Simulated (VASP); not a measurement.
# LiAl7 (F-43m) in VASP: a series of runs, part 2 of 2

VASP 6.6.1.

## Step 3: Single point, PBE

This run uses another cell than the first one, of 22.37 Å³/atom.

Input file INCAR:

```
SYSTEM = LiAl7
ALGO = Normal
EDIFF = 1E-6
ENCUT = 750
GGA = PE
GGA_COMPAT = .False.
ISIF = 2
ISMEAR = 1
LASPH = .True.
LCHARG = .False.
LREAL = .False.
LWAVE = .False.
NBANDS = 22
NELM = 120
PREC = Accurate
SIGMA = 0.1
```

Input file KPOINTS:

```
k-points
0
Gamma
  8 8 8
  0 0 0
```

Input file POSCAR:

```
LiAl7
1.0
    0.0000000000      4.4726607120      4.4726607120
    4.4726607120      0.0000000000      4.4726607120
    4.4726607120      4.4726607120      0.0000000000
Li Al
1 7
Direct
    0.0000000000      0.0000000000      0.0000000000
    0.4638918484      0.0361081516      0.0361081516
    0.0361081516      0.4638918484      0.4638918484
    0.0361081516      0.0361081516      0.4638918484
    0.4638918484      0.4638918484      0.0361081516
    0.4638918484      0.0361081516      0.4638918484
    0.0361081516      0.4638918484      0.0361081516
    0.7500000000      0.7500000000      0.7500000000
```

Potentials or basis: VASP PAW PBE potentials, release 64 (Li_sv, Al).

The run is started by

```
$ cat potpaw_PBE.64/Li_sv/POTCAR potpaw_PBE.64/Al/POTCAR > POTCAR
$ mpirun -np 1 vasp_std > vasp.out
```

OUTCAR:

```text
SYSTEM = LiAl7
   EDIFF = 1E-6
   ENCUT = 750
   GGA = PE
   ISIF = 2
   ISMEAR = 1
   LASPH = .True.
   LREAL = .False.
   NELM = 120
   PREC = Accurate

 ion  position               nearest neighbor table
   1  0.000  0.000  0.000-
   2  0.464  0.036  0.036-   8 2.56   5 2.71   6 2.71   7 2.71   4 2.71
   3  0.036  0.464  0.464-   8 2.56   5 2.71   6 2.71   7 2.71   4 2.71
   4  0.036  0.036  0.464-   8 2.56   3 2.71   6 2.71   7 2.71   2 2.71
   5  0.464  0.464  0.036-   8 2.56   3 2.71   6 2.71   7 2.71   2 2.71
   6  0.464  0.036  0.464-   8 2.56   3 2.71   4 2.71   5 2.71   2 2.71
   7  0.036  0.464  0.036-   8 2.56   3 2.71   4 2.71   5 2.71   2 2.71
   8  0.750  0.750  0.750-   2 2.56   3 2.56   4 2.56   5 2.56   6 2.56   7 2.56

  LATTYP: Found a face centered cubic cell.
 ALAT       =     8.9453214240

  Lattice vectors:

 A1 = (   0.0000000000,   4.4726607120,   4.4726607120)
 A2 = (   4.4726607120,   0.0000000000,   4.4726607120)
 A3 = (   4.4726607120,   4.4726607120,   0.0000000000)

Analysis of symmetry for initial positions (statically):
[... 193 lines left out ...]
  band No.  band energies     occupation
      1     -42.4537      2.00000
      2      -5.0059      2.00000
      3      -1.6372      2.00000
      4      -0.3635      2.00000
      5      -0.3635      2.00000
      6      -0.3635      2.00000
[... 589 lines left out ...]
     21       8.5690      0.00000
     22       8.8197      0.00000

 [... further k-points ...]

------------------------ aborting loop because EDIFF is reached ----------------------------------------

  FORCE on cell =-STRESS in cart. coord.  units (eV):
  Direction    XX          YY          ZZ          XY          YZ          ZX
  --------------------------------------------------------------------------------------
  -------------------------------------------------------------------------------------
  Total       -0.0465763     -0.0465763     -0.0465763      0.0000000      0.0000000      0.0000000
  in kB       -0.4170108     -0.4170108     -0.4170108      0.0000000      0.0000000      0.0000000
  external PRESSURE =      -0.4170108 kB  Pullay stress =       0.0000000 kB

 VOLUME and BASIS-vectors are now :
 -----------------------------------------------------------------------------
  energy-cutoff  :      750.00
  volume of cell :      178.95
      direct lattice vectors                 reciprocal lattice vectors
     0.000000000  4.472660712  4.472660712    -0.111790281  0.111790281  0.111790281
     4.472660712  0.000000000  4.472660712     0.111790281 -0.111790281  0.111790281
     4.472660712  4.472660712  0.000000000     0.111790281  0.111790281 -0.111790281

 POSITION                                       TOTAL-FORCE (eV/Angst)
 -----------------------------------------------------------------------------------
      0.00000      0.00000      0.00000        -0.000000     -0.000000     -0.000000
      0.32300      2.23633      2.23633         0.000279     -0.000000     -0.000000
      4.14966      2.23633      2.23633        -0.000279     -0.000000     -0.000000
      2.23633      2.23633      0.32300         0.000000     -0.000000      0.000279
      2.23633      2.23633      4.14966         0.000000     -0.000000     -0.000279
      2.23633      4.14966      2.23633         0.000000     -0.000279     -0.000000
      2.23633      0.32300      2.23633         0.000000      0.000279     -0.000000
      6.70899      6.70899      6.70899        -0.000000     -0.000000     -0.000000
 -----------------------------------------------------------------------------------
    total drift:                               -0.000000     -0.000000     -0.000000

  FREE ENERGIE OF THE ION-ELECTRON SYSTEM (eV)
  ---------------------------------------------------
  free  energy   TOTEN  =       -25.4994925732 eV

  energy  without entropy=      -25.5007009407  energy(sigma->0) =      -25.49989536
```

OSZICAR:

```text
N       E                     dE             d eps       ncg     rms          rms(c)
DAV:   1     0.445612473455E+02    0.44561E+02   -0.96171E+03  1276   0.116E+03
DAV:   2    -0.218323738335E+02   -0.66394E+02   -0.63809E+02  1566   0.150E+02
DAV:   3    -0.257950924631E+02   -0.39627E+01   -0.38978E+01  2130   0.275E+01
DAV:   4    -0.259742249198E+02   -0.17913E+00   -0.17828E+00  1994   0.570E+00
DAV:   5    -0.259806603471E+02   -0.64354E-02   -0.64346E-02  1858   0.900E-01    0.389E+00
DAV:   6    -0.255933691109E+02    0.38729E+00   -0.46155E-01  1516   0.240E+00    0.220E+00
DAV:   7    -0.254980579446E+02    0.95311E-01   -0.35646E-01  1628   0.205E+00    0.578E-01
DAV:   8    -0.254988127955E+02   -0.75485E-03   -0.34495E-02  1586   0.821E-01    0.189E-01
DAV:   9    -0.254992026759E+02   -0.38988E-03   -0.19702E-03  1628   0.207E-01    0.131E-01
DAV:  10    -0.254994808835E+02   -0.27821E-03   -0.57127E-04  1474   0.974E-02    0.231E-02
DAV:  11    -0.254994811313E+02   -0.24775E-06   -0.89379E-05  1606   0.388E-02    0.740E-03
DAV:  12    -0.254994935447E+02   -0.12413E-04   -0.41834E-05  1468   0.238E-02    0.652E-03
DAV:  13    -0.254994925243E+02    0.10204E-05   -0.49797E-06  1672   0.890E-03    0.167E-03
DAV:  14    -0.254994925732E+02   -0.48903E-07   -0.34740E-07   994   0.276E-03
   1 F= -.25499493E+02 E0= -.25499895E+02  d E =0.120837E-02
```

stdout:

```text
POSCAR found type information on POSCAR LiAl
 POSCAR found :  2 types and       8 ions
 scaLAPACK will be used
 LDA part: xc-table for (Slater+PW92), standard interpolation
 POSCAR, INCAR and KPOINTS ok, starting setup
 FFT: planning ... GRIDC
 FFT: planning ... GRID_SOFT
 FFT: planning ... GRID
 WAVECAR not read
 entering main loop
```

It took 3.4 min on 1 thread of Intel Xeon (Emerald Rapids), shared host; peak memory 0.48 GiB.

Results:

```yaml
Free_energy: -25.4995 eV
Pressure: 0.0 GPa
Band_gap_on_the_k_mesh: zero (bands 12 and 13 overlap by 1.63 eV)
```

Levels at points of the mesh, in eV from the Fermi level:
```csv
k point,band 9,band 10,band 11,band 12,band 13,band 14,band 15,band 16
"(0.00, 0.00, 0.00)",-2.31,-1.79,-1.79,-1.79,-1.35,-1.35,0.20,2.03
"(0.50, 0.00, 0.00)",-3.36,-0.33,-0.33,0.04,0.81,0.81,1.50,2.07
"(0.50, 0.50, 0.00)",-1.29,-0.53,-0.48,0.05,0.45,0.45,1.27,1.93
```
